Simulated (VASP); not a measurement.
## CdTe: single point with PBE

CdTe:

```
Cd Te
1.0
     0.01889    3.28245    3.28245
     3.28245    0.01889    3.28245
     3.28245    3.28245    0.01889
Cd Te
1 1
Cartesian
  0.0038 0.0038 0.0038
  1.6422 1.6422 1.6422
```

This cell differs from its parent crystal: epitaxial 111 strain -0.5%.

- Program: VASP 6.6.1
- Task: single point
- Functional: PBE
- Potentials or basis: VASP PAW PBE potentials, release 64 (Cd, Te)
- Cutoff: 520 eV
- k mesh: 6 × 6 × 6
- Occupations: fermi-dirac, width 0.02 eV
- Spin: no spin polarisation
- Dipole correction: no
- Further INCAR settings: ALGO = Normal; EDIFF = 1e-06; NBANDS = 16

- Pressure: 1.4 GPa
- Band gap on the k mesh: 0.66 eV, direct

Stress tensor (GPa, compression positive):
```
 1.39 -0.11 -0.11
-0.11  1.39 -0.11
-0.11 -0.11  1.39
```

Levels at points of the mesh, in eV from the valence-band top:
```tsv
k point	band 6	band 7	band 8	band 9	band 10	band 11	band 12	band 13
(0.00, 0.00, 0.00)	-7.97	-0.04	0.00	0.00	0.66	4.56	4.63	4.63
(0.50, 0.00, 0.00)	-7.63	-4.27	-0.77	-0.74	1.75	5.17	5.18	7.04
(0.50, 0.50, 0.00)	-7.51	-4.18	-1.80	-1.76	2.62	2.70	8.65	8.95
(0.50, 0.50, 0.50)	-7.65	-4.29	-0.72	-0.72	1.83	5.22	5.22	7.05
```

Wall time 25 s on 1 thread of Intel(R) Xeon(R) Platinum 8559C (Emerald Rapids), with other jobs on the host, peak memory 0.21 GiB.

Caveat: the cell differs from its parent crystal (epitaxial 111 strain -0.5%); spin-orbit coupling is left out, which moves the levels of the heavy elements.
